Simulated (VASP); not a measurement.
# InAs (R3m) in VASP: a series of runs, part 2 of 2

VASP 6.6.1.

## 3. Single point, PBE (epitaxial 111 strain -1.0%)

File INCAR:

```
PREC = Accurate
ENCUT = 520
EDIFF = 1E-6
ISMEAR = -1
SIGMA = 0.02
LREAL = False
LASPH = True
NELM = 60
ALGO = Normal
ISIF = 2
LWAVE = False
LCHARG = True
GGA = PE
LELF = True
LVHAR = True
NBANDS = 16
```

File KPOINTS:

```
regular mesh
0
Gamma
  8 8 8
```

File POSCAR:

```
InAs
1.0
    0.0314974636      3.0555420319      3.0555420319
    3.0555420319      0.0314974636      3.0555420319
    3.0555420319      3.0555420319      0.0314974636
In As
1 1
Direct
    0.0008427780      0.0008427780      0.0008427780
    0.2491572220      0.2491572220      0.2491572220
```

Potentials or basis: VASP PAW PBE potentials, release 64 (In_d, As).

Command:

```sh
$ cat potpaw_PBE.64/In_d/POTCAR potpaw_PBE.64/As/POTCAR > POTCAR
$ mpirun -np 1 vasp_std > vasp.out
```

Wall time 57 s (1 thread of Intel Xeon 8259CL, shared host); peak memory 0.21 GiB.

It converged, with:

| Property | Result |
| --- | --- |
| Free energy | -7.6869 eV |
| Pressure | 2.9 GPa |
| Largest force | 0.013 eV/Å |
| Band gap on the k mesh | zero (filled and empty bands touch) |

Forces in eV/Å, atoms in the order of the input:
```
In   0.008  0.008  0.008
As  -0.008 -0.008 -0.008
```

Stress tensor (GPa, compression positive):
```
 2.95 -0.38 -0.38
-0.38  2.95 -0.38
-0.38 -0.38  2.95
```

Levels at points of the mesh, in eV from the Fermi level:
```csv
k point,band 6,band 7,band 8,band 9,band 10,band 11,band 12,band 13
"(0.00, 0.00, 0.00)",-11.79,-0.32,-0.10,0.00,0.00,3.77,3.92,3.92
"(0.50, 0.00, 0.00)",-10.36,-5.70,-1.05,-0.99,0.84,4.60,4.62,6.79
"(0.50, 0.50, 0.00)",-9.85,-5.80,-2.35,-2.25,1.53,2.04,8.95,9.10
"(0.50, 0.50, 0.50)",-10.42,-5.75,-0.94,-0.94,1.01,4.70,4.70,6.83
```

Caveat: the cell differs from its parent crystal (epitaxial 111 strain -1.0%); semilocal functionals underestimate gaps, so a narrow gap can read as zero; spin-orbit coupling is left out, which moves the levels of the heavy elements.

## 4. Single point, PBE (epitaxial 111 strain +1.0%)

File INCAR:

```
  PREC = Accurate
  ENCUT = 520
  EDIFF = 1E-6
  ISMEAR = -1
  SIGMA = 0.02
  LREAL = False
  LASPH = True
  NELM = 100
  ALGO = Normal
  ISIF = 2
  LWAVE = False
  LCHARG = False
  GGA = PE
  NBANDS = 16
```

KPOINTS is that of step 3.

File POSCAR:

```
InAs
1.0
   -0.0328476838      3.0522886940      3.0522886940
    3.0522886940     -0.0328476838      3.0522886940
    3.0522886940      3.0522886940     -0.0328476838
In As
1 1
Direct
   -0.0009266744     -0.0009266744     -0.0009266744
    0.2509266744      0.2509266744      0.2509266744
```

Command:

```sh
$ cat potpaw_PBE.64/In_d/POTCAR potpaw_PBE.64/As/POTCAR > POTCAR
$ mpirun -np 1 vasp_std > vasp.out
```

Wall time 61 s (1 thread of Intel Xeon 8259CL, shared host); peak memory 0.22 GiB.

Results (log left out):

* Free energy: -7.7084 eV
* Pressure: 1.3 GPa
* Largest force: 0.004 eV/Å
* Band gap on the k mesh: 0.10 eV

Forces in eV/Å, atoms in the order of the input:
```
In  -0.002 -0.002 -0.002
As   0.002  0.002  0.002
```

Stress tensor (GPa, compression positive):
```
1.29 0.35 0.35
0.35 1.29 0.35
0.35 0.35 1.29
```

Levels at points of the mesh, in eV from the valence-band top:
```csv
k point,band 6,band 7,band 8,band 9,band 10,band 11,band 12,band 13
"(0.00, 0.00, 0.00)",-11.55,-0.40,0.00,0.00,0.10,3.87,3.87,4.02
"(0.50, 0.00, 0.00)",-10.23,-5.52,-0.90,-0.84,0.94,4.69,4.72,6.84
"(0.50, 0.50, 0.00)",-9.72,-5.62,-2.20,-2.09,1.64,2.10,8.82,9.01
"(0.50, 0.50, 0.50)",-10.17,-5.47,-0.95,-0.95,0.77,4.61,4.61,6.79
```

Caveat: the cell differs from its parent crystal (epitaxial 111 strain +1.0%); spin-orbit coupling is left out, which moves the levels of the heavy elements.

## 5. Single point, r2SCAN (epitaxial 111 strain -3.0%)

File POSCAR:

```
InAs
1.0
    0.0980939371      3.0610466959      3.0610466959
    3.0610466959      0.0980939371      3.0610466959
    3.0610466959      3.0610466959      0.0980939371
In As
1 1
Direct
    0.0027203211      0.0027203211      0.0027203211
    0.2472796789      0.2472796789      0.2472796789
```

File INCAR.step1:

```
PREC     = Accurate       # precision mode
ENCUT    = 520            # plane-wave cutoff, eV
ISMEAR   = -1             # smearing method
SIGMA    = 0.02           # smearing width, eV
LREAL    = False          # projectors in reciprocal space
LASPH    = True           # aspherical terms in the spheres
NELM     = 80             # most SCF steps
NBANDS   = 16             # bands
GGA      = PE             # functional
ALGO     = Normal         # electronic algorithm
EDIFF    = 1E-4           # SCF threshold, eV
LWAVE    = True           # write WAVECAR
LCHARG   = False          # write CHGCAR
```

File INCAR.step2:

```
PREC     = Accurate       # precision mode
ENCUT    = 520            # plane-wave cutoff, eV
EDIFF    = 1E-7           # SCF threshold, eV
ISMEAR   = -1             # smearing method
SIGMA    = 0.02           # smearing width, eV
LREAL    = False          # projectors in reciprocal space
LASPH    = True           # aspherical terms in the spheres
NELM     = 80             # most SCF steps
ALGO     = Normal         # electronic algorithm
ISIF     = 2              # what is computed and relaxed
LWAVE    = False          # write WAVECAR
LCHARG   = False          # write CHGCAR
METAGGA  = R2SCAN         # meta-GGA
LMIXTAU  = True         
NBANDS   = 16             # bands
ISTART   = 1
```

KPOINTS is that of step 4.

Command:

```sh
$ cat potpaw_PBE.64/In_d/POTCAR potpaw_PBE.64/As/POTCAR > POTCAR
$ cp INCAR.step1 INCAR
$ mpirun -np 1 vasp_std > vasp.out
$ cp INCAR.step2 INCAR
$ mpirun -np 1 vasp_std > vasp.out
```

Run time: 4 min. Hardware: 1 thread of Intel Xeon 8259CL, shared host; peak memory 0.22 GiB.

Results (log left out):

| Property | Result |
| --- | --- |
| Free energy | -38.0169 eV |
| Pressure | 2.7 GPa |
| Band gap on the k mesh | 0.14 eV |

Stress tensor (GPa, compression positive):
```
 2.69 -1.35 -1.35
-1.35  2.69 -1.35
-1.35 -1.35  2.69
```

Levels at points of the mesh, in eV from the valence-band top:
```csv
k point,band 7,band 8,band 9,band 10,band 11,band 12
"(0.00, 0.00, 0.00)",-0.40,0.00,0.00,0.14,3.90,4.33
"(0.50, 0.00, 0.00)",-6.02,-1.35,-1.10,1.06,4.82,4.88
"(0.50, 0.50, 0.00)",-6.11,-2.73,-2.38,1.57,2.34,9.39
"(0.50, 0.50, 0.50)",-6.21,-0.95,-0.95,1.67,5.17,5.17
```

Caveat: the cell differs from its parent crystal (epitaxial 111 strain -3.0%); the PAW data sets were made with another functional, which shifts forces and pressure a little; spin-orbit coupling is left out, which moves the levels of the heavy elements.

## 6. Single point, r2SCAN (epitaxial 111 strain -2.0%)

File POSCAR:

```
InAs
1.0
    0.0650020454      3.0585007089      3.0585007089
    3.0585007089      0.0650020454      3.0585007089
    3.0585007089      3.0585007089      0.0650020454
In As
1 1
Direct
    0.0017717275      0.0017717275      0.0017717275
    0.2482282725      0.2482282725      0.2482282725
```

File INCAR.step1:

```
SYSTEM = InAs
PREC = Accurate ; ENCUT = 520
ISMEAR = -1 ; SIGMA = 0.02
LREAL = .False. ; LASPH = .True.
NELM = 100 ; NBANDS = 16
GGA = PE ; ALGO = Normal
EDIFF = 1E-4 ; LWAVE = .True.
LCHARG = .False.
```

File INCAR.step2:

```
SYSTEM = InAs
PREC = Accurate ; ENCUT = 520
EDIFF = 1E-6 ; ISMEAR = -1
SIGMA = 0.02 ; LREAL = .False.
LASPH = .True. ; NELM = 100
ALGO = Normal ; ISIF = 2
LWAVE = .False. ; LCHARG = .False.
METAGGA = R2SCAN ; LMIXTAU = .True.
NBANDS = 16 ; ISTART = 1
```

File KPOINTS:

```
Automatic mesh
0
Gamma
  8 8 8
  0 0 0
```

Potentials or basis: VASP PAW PBE potentials, release 64 (In_d, As).

Command:

```sh
$ cat potpaw_PBE.64/In_d/POTCAR potpaw_PBE.64/As/POTCAR > POTCAR
$ cp INCAR.step1 INCAR
$ mpirun -np 1 vasp_std > vasp.out
$ cp INCAR.step2 INCAR
$ mpirun -np 1 vasp_std > vasp.out
```

It took 3.9 min on 1 thread of Intel Xeon 8259CL, shared host; peak memory 0.23 GiB.

It converged, with:

```
Free energy            : -38.0405 eV
Pressure               : 1.7 GPa
Band gap on the k mesh : 0.14 eV
```

Stress tensor (GPa, compression positive):
```
 1.73 -0.87 -0.87
-0.87  1.73 -0.87
-0.87 -0.87  1.73
```

Levels at points of the mesh, in eV from the valence-band top:
```tsv
k point	band 5	band 6	band 7	band 8	band 9	band 10	band 11	band 12	band 13	band 14
(0.00, 0.00, 0.00)	-14.78	-12.36	-0.25	0.00	0.00	0.14	4.01	4.30	4.30	8.00
(0.50, 0.00, 0.00)	-14.77	-10.79	-5.92	-1.21	-1.06	1.14	4.89	4.94	7.17	9.60
(0.50, 0.50, 0.00)	-14.76	-10.26	-6.00	-2.57	-2.35	1.70	2.33	9.50	9.79	10.12
(0.50, 0.50, 0.50)	-14.77	-10.93	-6.03	-0.96	-0.96	1.53	5.12	5.12	7.28	9.47
```

Caveat: the cell differs from its parent crystal (epitaxial 111 strain -2.0%); the PAW data sets were made with another functional, which shifts forces and pressure a little; spin-orbit coupling is left out, which moves the levels of the heavy elements.

## 7. Summary

```tsv
level	cell	gap on the mesh (eV)	pressure (GPa)	largest force (eV/Å)
PBE	a = 4.326 Å, angles 58.6°, 2 atoms	none	3.8	0.02
PBE	a = 4.321 Å, angles 59.3°, 2 atoms	none	2.9	0.01
PBE	a = 4.317 Å, angles 60.7°, 2 atoms	0.10	1.3	-
r2SCAN	a = 4.330 Å, angles 57.9°, 2 atoms	0.14	2.7	-
r2SCAN	a = 4.326 Å, angles 58.6°, 2 atoms	0.14	1.7	-
```

Alike in all rows: task single point; potentials or basis VASP PAW PBE potentials, release 64 (In_d, As); no spin polarisation; k mesh 8 × 8 × 8; cutoff (eV) 520; smearing fermi-dirac 0.02 eV.

Caveats: spin-orbit coupling is left out, which moves the levels of the heavy elements; semilocal functionals underestimate gaps, so a narrow gap can read as zero (at least some runs); the PAW data sets were made with another functional, which shifts forces and pressure a little (at least some runs); the cell stands under pressure (at least some runs).

Absolute energies hang on the potentials; compare differences alone.
